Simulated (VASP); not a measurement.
Wanted: the native input for a VASP 6.6.1 run.

| Item | Value |
| --- | --- |
| Task | single point |
| Functional | LDA |
| Potentials or basis | VASP PAW LDA potentials, release 64 (Cr_sv) |
| Cutoff | 700 eV |
| k mesh | 18 × 18 × 18 |
| Occupations | fermi-dirac, width 0.1 eV |
| Spin | no spin polarisation |
| Dipole correction | no |
| Further INCAR settings | ALGO = Normal; EDIFF = 1e-06; NBANDS = 21 |

The structure of Cr lies in POSCAR:

```
Cr
1.0
    0.0000000000      2.3682847572      2.3682847572
    2.3682847572      0.0000000000      2.3682847572
    2.3682847572      2.3682847572      0.0000000000
Cr
2
Direct
    0.1250000000      0.1250000000      0.1250000000
    0.8750000000      0.8750000000      0.8750000000
```

This isn't the form of Cr at room conditions, which is bcc.

The input as run:

INCAR

```
SYSTEM = Cr
PREC = Accurate
ENCUT = 700
EDIFF = 1E-6
ISMEAR = -1
SIGMA = 0.1
LREAL = .False.
LASPH = .True.
NELM = 120
ALGO = Normal
ISIF = 2
LWAVE = .False.
LCHARG = .False.
NBANDS = 21
GGA_COMPAT = .False.
```

KPOINTS

```
regular mesh
0
Gamma
  18 18 18
  0 0 0
```

Potentials or basis: VASP PAW LDA potentials, release 64 (Cr_sv).

Run with:

```sh
$ cat potpaw_LDA.64/Cr_sv/POTCAR > POTCAR
$ mpirun -np 1 vasp_std > vasp.out
```

Results of the run:

```
Pressure               : 20.2 GPa
Band gap on the k mesh : zero (bands 14 and 15 overlap by 0.73 eV)
```

Caveat: the cell stands under pressure; the run has no spin polarisation.

Wall time 98 s on 1 thread of Intel(R) Xeon(R) 6975P-C (Granite Rapids), on a shared host, peak memory 0.24 GiB.
